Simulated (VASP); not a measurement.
A run of VASP 6.6.1:

Contents of INCAR:

```
PREC = Accurate
ENCUT = 500
EDIFF = 1E-7
ISMEAR = -1
SIGMA = 0.15
LREAL = F
LASPH = T
NELM = 120
ALGO = Normal
ISIF = 3
LWAVE = F
LCHARG = F
IBRION = 2
NSW = 80
EDIFFG = -0.001
GGA_COMPAT = F
NELMIN = 4
```

KPOINTS

```
Automatic mesh
0
Gamma
  16 16 16
```

The input POSCAR:

```
Ti
1.0
   -1.5819414170      1.5819414170      1.5819414170
    1.5819414170     -1.5819414170      1.5819414170
    1.5819414170      1.5819414170     -1.5819414170
Ti
1
Direct
    0.0000000000      0.0000000000      0.0000000000
```

Potentials or basis: VASP PAW LDA potentials, release 64 (Ti_sv).

Launch:

```sh
$ cat potpaw_LDA.64/Ti_sv/POTCAR > POTCAR
$ mpirun -np 1 vasp_std > vasp.out
```

Hardware: 1 thread of Intel Xeon 8481C, on a shared host.

**Question.** How long does it take, and how much memory?

**Answer.** Wall time 57 s on 1 thread of Intel Xeon 8481C, on a shared host, peak memory 0.14 GiB. Counts: scf iterations 31, k points 145, ion steps 3.
